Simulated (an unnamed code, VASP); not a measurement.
## Two plane-wave programs on B2C3

```
B C
1.0
     3.83203    0.00000    0.00000
    -1.91601    3.31864    0.00000
     0.00000    0.00000    5.22362
B C
2 3
Direct
  0.33333 0.66667 0.35153
  0.33333 0.66667 0.64847
  0.33333 0.66667 0.85739
  0.33333 0.66667 0.14261
  0.66667 0.33333 0.00000
```

Alike in both runs: task single point; functional PBE; k mesh 6 × 6 × 4; occupations gaussian, width 0.1 eV; no spin polarisation.

```csv
,VASP,unnamed code
version,VASP 6.6.1,unnamed code
potentials or method,"VASP PAW PBE potentials, release 64 (B, C)","scalar-relativistic, plane waves, PAW"
plane-wave cutoff (eV),520,420
valence electrons in the cell,18,18
```

```csv
,VASP,unnamed code,unnamed code less VASP
gap on the k mesh at the Fermi level (eV),none,none,-
rms of the force components (eV/Å),16.787,16.561,-0.2261
```

Atom by atom the forces differ by 0.227 eV/Å (rms over components). A gap of «none» marks a metal or a gap that the smearing closes.

Run times:

- unnamed code: 4.5 s of wall time on 1 thread of an Intel Xeon at 2.5 GHz (Skylake/Cascade Lake), started by `dft run input.yaml --threads 1 --pin off --max-ram 2560MiB --backend cpu --events-out ev --progress --plain --runs-dir out`.

Each time is that of a single run on a host shared with other jobs, which can slow it. A run may also have computed things that aren't shown. The unnamed code was a development build.
